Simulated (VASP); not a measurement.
# WS2 (P6_3/mmc) in VASP: relaxation of shape and atoms at fixed volume with PBEsol+D3(BJ)

Aim: the relaxation of shape and atoms at fixed volume of WS2 with PBEsol+D3(BJ).

All numbers are computed with VASP 6.6.1; they aren't measurements. Logs are shortened: lines on timing, memory, paths and dates and some standing lists are left out, and cuts for length are marked.

**1. The cell of the first run**

It takes space group P6_3/mmc (No. 194, hexagonal). Conventional cell: a = 3.160 Å, b = 3.160 Å, c = 12.126 Å, α = 90.00°, β = 90.00°, γ = 120.00°. Within 3.2 Å of W (site symmetry -6m2) lie 6 S at 2.42 Å and 6 W at 3.16 Å. S (site symmetry 3m) has 3 W at 2.42 Å and 7 S at 3.16 to 3.17 Å within 3.2 Å.

**2. Relaxation of shape and atoms at fixed volume, PBEsol+D3(BJ) (17.47 Å³/atom)**

File INCAR:

```
SYSTEM = WS2
PREC     = Accurate       ! precision mode
ENCUT    = 600            ! plane-wave cutoff, eV
EDIFF    = 1E-7           ! SCF threshold, eV
ISMEAR   = 0              ! smearing method
SIGMA    = 0.02           ! smearing width, eV
LREAL    = .FALSE.        ! projectors in reciprocal space
LASPH    = .TRUE.         ! aspherical terms in the spheres
NELM     = 100            ! most SCF steps
ALGO     = Normal         ! electronic algorithm
ISIF     = 4              ! what is computed and relaxed
LWAVE    = .FALSE.        ! write WAVECAR
LCHARG   = .FALSE.        ! write CHGCAR
GGA      = PS             ! functional
IVDW     = 12             ! dispersion correction
IBRION   = 2              ! ionic algorithm
NSW      = 50             ! ionic steps
EDIFFG   = -0.01          ! ionic threshold
```

File KPOINTS:

```
Automatic mesh
0
G
  12 12 4
  0 0 0
```

File POSCAR:

```
WS2
1.0
    3.1596055117      0.0000000000      0.0000000000
   -1.5798027559      2.7362986391      0.0000000000
    0.0000000000      0.0000000000     12.1263729950
W S
2 4
Direct
    0.3333333333      0.6666666667      0.2500000000
    0.6666666667      0.3333333333      0.7500000000
    0.3333333333      0.6666666667      0.6192664524
    0.6666666667      0.3333333333      0.1192664524
    0.3333333333      0.6666666667      0.8807335476
    0.6666666667      0.3333333333      0.3807335476
```

Potentials or basis: VASP PAW PBE potentials, release 64 (W_sv, S).

On the command line:

```console
cat potpaw_PBE.64/W_sv/POTCAR potpaw_PBE.64/S/POTCAR > POTCAR
mpirun -np 1 vasp_std > vasp.out
```

OUTCAR:

```text
SYSTEM = WS2
   PREC = Accurate
   ENCUT = 600
   EDIFF = 1E-7
   ISMEAR = 0
   LREAL = .FALSE.
   LASPH = .TRUE.
   NELM = 100
   ISIF = 4
   GGA = PS
   IVDW = 12
   IBRION = 2
   NSW = 50
   EDIFFG = -0.01
 IVDW          = 12

 ion  position               nearest neighbor table
   1  0.333  0.667  0.250-   4 2.42   6 2.42   4 2.42   6 2.42   4 2.42   6 2.42
   2  0.667  0.333  0.750-   3 2.42   5 2.42   3 2.42   5 2.42   3 2.42   5 2.42
   3  0.333  0.667  0.619-   2 2.42   2 2.42   2 2.42
   4  0.667  0.333  0.119-   1 2.42   1 2.42   1 2.42
   5  0.333  0.667  0.881-   2 2.42   2 2.42   2 2.42
   6  0.667  0.333  0.381-   1 2.42   1 2.42   1 2.42

  LATTYP: Found a hexagonal cell.
 ALAT       =     3.1596055117
 C/A-ratio  =     3.8379389294

  Lattice vectors:

 A1 = (   3.1596055117,   0.0000000000,   0.0000000000)
 A2 = (  -1.5798027559,   2.7362986391,   0.0000000000)
 A3 = (   0.0000000000,   0.0000000000,  12.1263729950)

Analysis of symmetry for initial positions (statically):
=====================================================================
 Subroutine PRICEL returns:
 Original cell was already a primitive cell.

 Routine SETGRP: Setting up the symmetry group for a
 hexagonal supercell.

 Subroutine GETGRP returns: Found 24 space group operations
 (whereof 12 operations were pure point group operations)
 out of a pool of 24 trial point group operations.

The static configuration has the point symmetry D_3d.
 The point group associated with its full space group is D_6h.

Analysis of symmetry for dynamics (positions and initial velocities):
=====================================================================
 Subroutine PRICEL returns:
 Original cell was already a primitive cell.

 Routine SETGRP: Setting up the symmetry group for a
 hexagonal supercell.

 Subroutine GETGRP returns: Found 24 space group operations
 (whereof 12 operations were pure point group operations)
 out of a pool of 24 trial point group operations.

The dynamic configuration has the point symmetry D_3d.
 The point group associated with its full space group is D_6h.

 Subroutine INISYM returns: Found 24 space group operations
 (whereof 12 operations are pure point group operations),
 and found     1 'primitive' translations

----------------------------------------------------------------------------------------

                                     Primitive cell

  volume of cell :     104.8401

  direct lattice vectors                    reciprocal lattice vectors
     3.159605512  0.000000000  0.000000000     0.316495207  0.182728593  0.000000000
    -1.579802756  2.736298639  0.000000000     0.000000000  0.365457186  0.000000000
     0.000000000  0.000000000 12.126372995     0.000000000  0.000000000  0.082464889

  length of vectors
     3.159605512  3.159605512 12.126372995     0.365457186  0.365457186  0.082464889

  position of ions in fractional coordinates (direct lattice)
     0.333333333  0.666666667  0.250000000
     0.666666667  0.333333333  0.750000000
     0.333333333  0.666666667  0.619266452
     0.666666667  0.333333333  0.119266452
     0.333333333  0.666666667  0.880733548
     0.666666667  0.333333333  0.380733548

  ion indices of the primitive-cell ions
   primitive index   ion index
                 1           1
                 2           2
                 3           3
                 4           4
                 5           5
                 6           6

----------------------------------------------------------------------------------------

 KPOINTS: Automatic mesh

Automatic generation of k-mesh.
 Grid dimensions read from file:
 generate k-points for:   12   12    4

 Generating k-lattice:

  Cartesian coordinates                     Fractional coordinates (reciprocal lattice)
     0.026374601  0.015227383  0.000000000     0.083333333  0.000000000  0.000000000
     0.000000000  0.030454765  0.000000000     0.000000000  0.083333333  0.000000000
     0.000000000  0.000000000  0.020616222     0.000000000  0.000000000  0.250000000

  Length of vectors
     0.030454765  0.030454765  0.020616222

  Shift w.r.t. Gamma in fractional coordinates (k-lattice)
     0.000000000  0.000000000  0.000000000

 Subroutine IBZKPT returns following result:
 ===========================================

 Found     57 irreducible k-points:

 Following reciprocal coordinates:
            Coordinates               Weight
  0.000000  0.000000  0.000000      1.000000
  0.083333  0.000000  0.000000      6.000000
  0.166667  0.000000  0.000000      6.000000
  0.250000  0.000000  0.000000      6.000000
  0.333333  0.000000  0.000000      6.000000
  0.416667  0.000000  0.000000      6.000000
[... 16 lines left out ...]
  0.250000  0.000000  0.250000     12.000000
  0.333333  0.000000  0.250000     12.000000
 [... further k-points ...]
   k-points           NKPTS =     57   k-points in BZ     NKDIM =     57   number of bands    NBANDS=     31
   number of dos      NEDOS =    301   number of ions     NIONS =      6
   total plane-waves  NPLWV =  76832
   dimension x,y,z NGX =    28 NGY =   28 NGZ =   98
   dimension x,y,z NGXF=    56 NGYF=   56 NGZF=  196
   ions per type =               2   4
   NGX,Y,Z   is equivalent  to a cutoff of  14.73, 14.73, 13.44 a.u.
   NGXF,Y,Z  is equivalent  to a cutoff of  29.46, 29.46, 26.87 a.u.
 SYSTEM =  WS2
   PREC   = accura    normal or accurate (medium, high low for compatibility)
   ISTART =      0    job   : 0-new  1-cont  2-samecut
   ICHARG =      2    charge: 1-file 2-atom 10-const
   ISPIN  =      1    spin polarized calculation?
   LNONCOLLINEAR =      F non collinear calculations
   LSORBIT =      F    spin-orbit coupling
   LASPH  =      T    aspherical Exc in radial PAW
   ENCUT  =  600.0 eV  44.10 Ry    6.64 a.u.   6.31  6.31 24.22*2*pi/ulx,y,z
   NELM   =    100;   NELMIN=  2; NELMDL= -5     # of ELM steps
   EDIFF  = 0.1E-06   stopping-criterion for ELM
   LREAL  =      F    real-space projection
   EDIFFG = -.1E-01   stopping-criterion for IOM
   NSW    =     50    number of steps for IOM
   IBRION =      2    ionic relax: 0-MD 1-quasi-New 2-CG
   NFREE  =      1    steps in history (QN), initial steepest desc. (CG)
   ISIF   =      4    stress and relaxation
   ISYM   =      2    0-nonsym 1-usesym 2-fastsym
   POTIM  = 0.5000    time-step for ionic-motion
   TEBEG  =    0.0;   TEEND  =   0.0 temperature during run
   PSTRESS=    0.0 pullay stress
   NELECT =      52.0000    total number of electrons
   NUPDOWN=      -1.0000    fix difference up-down
   EMIN   =  10.00;   EMAX   =-10.00  energy-range for DOS
   EFERMI =   0.00;   METHOD = LEGACY
   ISMEAR =     0;   SIGMA  =   0.02  broadening in eV -4-tet -1-fermi 0-gaus
   EFERMI_NEDOS =   21; number of points for ismear=-14 and -15
   IALGO  =     38    algorithm
   IMIX   =      4    mixing-type and parameters
     AMIX     =   0.40;   BMIX     =  1.00
     AMIX_MAG =   1.60;   BMIX_MAG =  1.00
  volume/ion in A,a.u.               =      17.47       117.92
  Fermi-wavevector in a.u.,A,eV,Ry     =   1.295886  2.448870 22.848549  1.679321
  Thomas-Fermi vector in A             =   2.427377
   LORBIT       =      0    0 simple, 1 ext, 2 COOP (PROOUT), +10 PAW based schemes
   GGA     = PS    functional components
   LHFCALC =     F    Hartree Fock is set to
   AEXX    =    0.0000 exact exchange contribution
   IVDW    =    12    specifies the selected vdW correction
   LEPSILON=     F    determine dielectric tensor
   LRPA    =     F    only Hartree local field effects (RPA)
 conjugate gradient relaxation of ions
 non-spin polarized calculation
 Gauss-broadening in eV      SIGMA  =   0.02
  energy-cutoff  :      600.00
  volume of cell :      104.84
 maximum number of plane-waves:      3529
 NGX is ok and might be reduce to    28
   NGX = 13   NGY = 13   NGZ = 49

--------------------------------------- Ionic step        1  -------------------------------------------

 number of electron      51.9999998 magnetization

 Free energy of the ion-electron system (eV)
  ---------------------------------------------------
  ext. energy  EPLUGINS =         0.00000000
  ---------------------------------------------------
  free energy    TOTEN  =       -50.50843890 eV

  energy without entropy =      -50.50843890  energy(sigma->0) =      -50.50843890

------------------------ aborting loop because EDIFF is reached ----------------------------------------

 Edisp (eV)   -2.34896

 E8    (eV) :    -1.5233

  FORCE on cell =-STRESS in cart. coord.  units (eV):
  Direction    XX          YY          ZZ          XY          YZ          ZX
  --------------------------------------------------------------------------------------
  -------------------------------------------------------------------------------------
  Total      -4.05302    -4.05302    -4.37750     0.00000    -0.00000    -0.00000
  in kB     -61.93875   -61.93875   -66.89751     0.00000    -0.00000    -0.00000
  external pressure =      -63.59 kB  Pullay stress =        0.00 kB
[... 157 lines left out ...]
  energy  without entropy=      -52.8867136051  energy(sigma->0) =      -52.88671361

--------------------------------------- Ionic step        5  -------------------------------------------

 number of electron      51.9999999 magnetization

 Free energy of the ion-electron system (eV)
  ---------------------------------------------------
  ext. energy  EPLUGINS =         0.00000000
  ---------------------------------------------------
  free energy    TOTEN  =       -50.54372745 eV

  energy without entropy =      -50.54372745  energy(sigma->0) =      -50.54372745

 E-fermi :   7.6951     XC(G=0): -11.2068

 val. band max:        7.5527186951   @ k =   0.0000   0.0000   0.0000
 cond. band min:       8.4837913715   @ k =   0.1667   0.1667   0.0000
 fundamental gap:      0.9310726765
 Fermi energy:         7.6951460349

 k-point     1 :       0.0000    0.0000    0.0000
  band No.  band energies     occupation
      1     -66.9809      2.00000
      2     -66.9809      2.00000
      3     -31.2633      2.00000
      4     -31.2633      2.00000
      5     -31.0636      2.00000
      6     -31.0636      2.00000
[... 805 lines left out ...]
     30       9.8325      0.00000
     31      10.5300      0.00000

 [... further k-points ...]

------------------------ aborting loop because EDIFF is reached ----------------------------------------

 Edisp (eV)   -2.34506

 E8    (eV) :    -1.5201

  FORCE on cell =-STRESS in cart. coord.  units (eV):
  Direction    XX          YY          ZZ          XY          YZ          ZX
  --------------------------------------------------------------------------------------
  -------------------------------------------------------------------------------------
  Total      -1.85250    -1.85250    -1.85026     0.00000    -0.00000     0.00000
  in kB     -28.31018   -28.31018   -28.27591     0.00000    -0.00000     0.00000
  external pressure =      -28.30 kB  Pullay stress =        0.00 kB
[... 21 lines left out ...]
  FREE ENERGIE OF THE ION-ELECTRON SYSTEM (eV)
  ---------------------------------------------------
  free  energy   TOTEN  =       -52.8887887864 eV

  energy  without entropy=      -52.8887887864  energy(sigma->0) =      -52.88878879

 reached required accuracy - stopping structural energy minimisation
```

Run time: 23 min. Hardware: 1 thread of Intel Xeon 8259CL, shared host; peak memory 0.39 GiB.

What came out:

```
Free energy                  : -52.8888 eV
Energy gained by relaxing    : 5.2 meV/atom
Ionic steps                  : 5
Pressure after relaxing      : -2.8 GPa
Largest force after relaxing : 0.007 eV/Å
Band gap on the k mesh       : 0.93 eV (least direct gap 1.87 eV)
Dispersion energy per atom   : -0.391 eV
```

Forces on the atoms (eV/Å):
```
W    0.000  0.000  0.000
W    0.000  0.000  0.000
S    0.000  0.000 -0.007
S    0.000  0.000 -0.007
S    0.000  0.000  0.007
S    0.000  0.000  0.007
```

Step by step:
```tsv
step	energy change (eV)	largest force (eV/Å)	pressure (GPa)	volume (Å³)
1	0.0000	0.4789	-6.36	104.84
2	-0.0202	0.0200	-3.89	104.84
3	-0.0205	0.0287	-4.13	104.84
4	-0.0293	0.0087	-3.42	104.84
5	-0.0314	0.0066	-2.83	104.84
```

Final structure:
```
CELL_PARAMETERS angstrom
3.14070 0.00000 0.00000
-1.57035 2.71993 0.00000
0.00000 0.00000 12.27280
ATOMIC_POSITIONS crystal
W 0.33333 0.66667 0.25000
W 0.66667 0.33333 0.75000
S 0.33333 0.66667 0.62214
S 0.66667 0.33333 0.12214
S 0.33333 0.66667 0.87786
S 0.66667 0.33333 0.37786
```

Levels at points of the mesh, in eV from the valence-band top:
| k point | band 24 | band 25 | band 26 | band 27 | band 28 | band 29 |
| --- | --- | --- | --- | --- | --- | --- |
| (0.00, 0.00, 0.00) | -1.49 | -1.30 | 0.00 | 2.35 | 2.35 | 2.36 |
| (0.50, 0.00, 0.00) | -1.75 | -1.72 | -1.56 | 2.37 | 2.42 | 2.60 |
| (0.00, 0.00, 0.50) | -2.20 | -0.33 | -0.33 | 2.34 | 2.34 | 2.34 |
| (0.50, 0.00, 0.50) | -1.83 | -1.63 | -1.63 | 2.39 | 2.39 | 2.81 |

Caveat: the PAW data sets were made with another functional, which shifts forces and pressure a little; spin-orbit coupling is left out, which moves the levels of the heavy elements. A k mesh can miss the band edges.
